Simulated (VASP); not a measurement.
Write the native input for VASP 6.6.1 that does the following.

```
Task                   : single point
Functional             : PBE
Dispersion             : D3(BJ)
Potentials or basis    : VASP PAW PBE potentials, release 64 (In_d)
Cutoff                 : 520 eV
k mesh                 : 15 × 15 × 8
Occupations            : gaussian, width 0.1 eV
Spin                   : no spin polarisation
Dipole correction      : no
Further INCAR settings : ALGO = Fast; EDIFF = 1e-07; NBANDS = 20
```

The structure of In lies in POSCAR:

```
In
1.0
    3.2913194342      0.0000000000      0.0000000000
   -1.6456597171      2.8503662420      0.0000000000
    0.0000000000      0.0000000000      5.7144951980
In
2
Direct
    0.3333333327      0.6666666673      0.2500000000
    0.6666666673      0.3333333327      0.7500000000
```

This isn't the form of In at room conditions, which is tetragonal.

This cell differs from its parent crystal: uniaxial strain along c: +4.5 %.

These files were run (other wordings do the same):

INCAR

```
SYSTEM = In
PREC     = Accurate       ! precision mode
ENCUT    = 520            ! plane-wave cutoff, eV
EDIFF    = 1E-7           ! SCF threshold, eV
ISMEAR   = 0              ! smearing method
SIGMA    = 0.1            ! smearing width, eV
LREAL    = .False.        ! projectors in reciprocal space
LASPH    = .True.         ! aspherical terms in the spheres
NELM     = 60             ! most SCF steps
ALGO     = Fast           ! electronic algorithm
ISIF     = 2              ! what is computed and relaxed
LWAVE    = .False.        ! write WAVECAR
LCHARG   = .False.        ! write CHGCAR
GGA      = PE             ! functional
IVDW     = 12             ! dispersion correction
NBANDS   = 20             ! bands
```

KPOINTS

```
Automatic mesh
0
Gamma
  15 15 8
  0 0 0
```

Potentials or basis: VASP PAW PBE potentials, release 64 (In_d).

The run is started by

```sh
$ cat potpaw_PBE.64/In_d/POTCAR > POTCAR
$ mpirun -np 1 vasp_std > vasp.out
```

Results of the run:

```yaml
Pressure: -0.8 GPa
Band_gap_on_the_k_mesh: zero (bands 13 and 14 overlap by 5.56 eV)
Dispersion_energy_per_atom: -0.330 eV
```

Caveat: the cell differs from its parent crystal (uniaxial strain along c: +4.5 %); spin-orbit coupling is left out, which moves the levels of the heavy elements.

It took 87 s on 1 thread of AMD EPYC 9R45 96-Core Processor (Zen 5), with other jobs on the host, peak memory 0.23 GiB.
